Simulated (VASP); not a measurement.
Sn, 4 atoms in the cell. The structure is tetragonal, space group I4_1/amd (No. 141). Conventional cell: a = 4.755 Å, b = 4.755 Å, c = 6.618 Å, α = 90.00°, β = 90.00°, γ = 90.00°. Within 3.8 Å of Sn (site symmetry -4m2) lie 4 Sn at 2.90 Å.  This cell differs from its parent crystal: biaxial strain in the a-b plane: +1.0 %.

```yaml
Program: VASP 6.6.1
Task: single point
Functional: PBE
Potentials_or_basis: VASP PAW PBE potentials, release 64 (Sn_d)
Cutoff: 520 eV
k_mesh: 10 × 10 × 6
Occupations: gaussian, width 0.1 eV
Spin: no spin polarisation
Dipole_correction: no
Further_INCAR_settings: ALGO = Fast; EDIFF = 1e-06; NBANDS = 36
```

Potentials or basis: VASP PAW PBE potentials, release 64 (Sn_d).

The run is started by

```sh
$ cat potpaw_PBE.64/Sn_d/POTCAR > POTCAR
$ mpirun -np 1 vasp_std > vasp.out
```

Hardware: 1 thread of Intel(R) Xeon(R) 6975P-C (Granite Rapids), on a shared host.

Question: Estimate the wall time of this run.

Answer: Wall time 2.6 min on 1 thread of Intel(R) Xeon(R) 6975P-C (Granite Rapids) (shared host), peak memory 0.44 GiB. Counts: scf iterations 14, k points 84.
